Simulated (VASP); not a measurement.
Set up this calculation in VASP 6.6.1, as the native input.

| Quantity | Value |
| --- | --- |
| Task | relaxation of cell and atoms |
| Functional | PBE |
| Potentials or basis | VASP PAW PBE potentials, release 64 (Zn, P, Sn_d) |
| Cutoff | 500 eV |
| k mesh | 6 × 6 × 6 |
| Occupations | fermi-dirac, width 0.02 eV |
| Spin | no spin polarisation |
| Dipole correction | no |
| Further INCAR settings | ALGO = Normal; EDIFF = 1e-07; IBRION = 2; EDIFFG = -0.005; NSW = 80; ISIF = 3 |

The structure of ZnSnP2 lies in POSCAR:

```
ZnSnP2
1.0
   -2.7024034050      2.7024034050      5.4048068100
    2.7024034050     -2.7024034050      5.4048068100
    2.7024034050      2.7024034050     -5.4048068100
Zn P Sn
2 4 2
Direct
    0.0000000000      0.0000000000      0.0000000000
    0.7500000000      0.2500000000      0.5000000000
    0.3750000000      0.3750000000      0.5000000000
    0.1250000000      0.6250000000      0.0000000000
    0.8750000000      0.8750000000      0.5000000000
    0.6250000000      0.1250000000      0.0000000000
    0.5000000000      0.5000000000      0.0000000000
    0.2500000000      0.7500000000      0.5000000000
```

One way to write it, as run:

INCAR

```
SYSTEM = ZnSnP2
ALGO = Normal
EDIFF = 1E-7
EDIFFG = -0.005
ENCUT = 500
GGA = PE
GGA_COMPAT = .False.
IBRION = 2
ISIF = 3
ISMEAR = -1
LASPH = .True.
LCHARG = .False.
LREAL = .False.
LWAVE = .False.
NELM = 120
NELMIN = 4
NSW = 80
PREC = Accurate
SIGMA = 0.02
```

KPOINTS

```
k-points
0
Gamma
  6 6 6
  0 0 0
```

Potentials or basis: VASP PAW PBE potentials, release 64 (Zn, P, Sn_d).

The run is started by

```sh
$ cat potpaw_PBE.64/Zn/POTCAR potpaw_PBE.64/P/POTCAR potpaw_PBE.64/Sn_d/POTCAR > POTCAR
$ mpirun -np 1 vasp_std > vasp.out
```

Results of the run:

The relaxed volume is 23.24 Å³/atom and the relaxed cell is a = 6.996 Å, b = 6.996 Å, c = 6.996 Å, α = 131.89°, β = 131.89°, γ = 70.40°. The space group after relaxing (to 0.1 Å) is I-42d (No. 122). The energy gained by relaxing is 227.7 meV/atom, the ionic steps are 11 and the pressure after relaxing is 0.0 GPa. The largest force after relaxing is 0.003 eV/Å. The band gap on the k mesh is 0.69 eV.

Caveat: the volume moved by over 15 % at a fixed basis, so the end points are rough; semilocal functionals underestimate gaps, and a narrow one can read as zero; spin-orbit coupling is left out, which moves the levels of the heavy elements.

It took 53 min on 1 thread of Oxide Virtual Turin-like Processor, on a shared host, peak memory 0.41 GiB.
